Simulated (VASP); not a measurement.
## BN: relaxation of cell and atoms with PBE

The system is BN.

```xyz
4
Lattice="2.5064 0.0000 0.0000 -1.2532 2.1706 0.0000 0.0000 0.0000 6.6141" Properties=species:S:1:pos:R:3 pbc="T T T"
B     0.0000    1.4471    1.6535
B     1.2532    0.7235    4.9606
N     0.0000    1.4471    4.9606
N     1.2532    0.7235    1.6535
```

```json
{
  "Program": "VASP 6.6.1",
  "Task": "relaxation of cell and atoms",
  "Functional": "PBE",
  "Potentials or basis": "VASP PAW PBE potentials, release 64 (B_h, N_h)",
  "Cutoff": "1330 eV",
  "k mesh": "12 × 12 × 4",
  "Occupations": "gaussian, width 0.02 eV",
  "Spin": "no spin polarisation",
  "Dipole correction": "no",
  "Further INCAR settings": "ALGO = Normal; EDIFF = 1e-07; IBRION = 2; EDIFFG = -0.005; NSW = 70; ISIF = 3"
}
```

| Item | Value |
| --- | --- |
| Relaxed volume | 11.02 Å³/atom |
| Relaxed cell | a = 2.512 Å, b = 2.512 Å, c = 8.071 Å, α = 90.00°, β = 90.00°, γ = 120.00° |
| Space group after relaxing (to 0.1 Å) | P6_3/mmc (No. 194) |
| Energy gained by relaxing | 11.8 meV/atom |
| Ionic steps | 9 |
| Pressure after relaxing | 0.0 GPa |
| Band gap on the k mesh | 4.48 eV (least direct gap 4.66 eV) |

Step by step:
```tsv
step	energy change (eV)	largest force (eV/Å)	pressure (GPa)	volume (Å³)
1	0.0000	0.0000	2.45	35.98
2	-0.0021	0.0000	-1.91	36.71
3	-0.0034	0.0000	-0.26	36.43
4	-0.0090	0.0000	-0.23	36.76
5	-0.0222	0.0000	-0.10	37.74
6	-0.0376	0.0000	0.31	39.70
7	-0.0459	0.0000	1.32	43.59
8	-0.0356	0.0000	-3.84	45.64
9	-0.0471	0.0000	-0.02	44.09
```

Final structure:
```
B N
1.0
     2.51172    0.00000    0.00000
    -1.25586    2.17521    0.00000
     0.00000    0.00000    8.07053
B N
2 2
Direct
  0.33333 0.66667 0.25000
  0.66667 0.33333 0.75000
  0.33333 0.66667 0.75000
  0.66667 0.33333 0.25000
```

Levels at points of the mesh, in eV from the valence-band top:
```
           k point  band 6  band 7  band 8  band 9  band 10  band 11
(0.00, 0.00, 0.00)   -1.35   -1.35   -1.35    4.48     8.10    11.52
(0.50, 0.00, 0.00)   -4.12   -1.05   -0.75    4.54     5.07     9.43
(0.00, 0.00, 0.50)   -1.35   -1.35   -1.35    5.89     5.89    11.53
(0.50, 0.00, 0.50)   -4.12   -0.90   -0.90    4.77     4.77     9.72
```

Wall time 5.8 min on 1 thread of Intel(R) Xeon(R) 6975P-C (Granite Rapids) (shared host), peak memory 0.31 GiB.

Caveat: the volume moved by over 15 % at a fixed basis, so the end points are rough; this functional lacks dispersion, which binds layers or chains, so the pressure and a relaxed spacing across them are unreliable. A k mesh can miss the band edges.
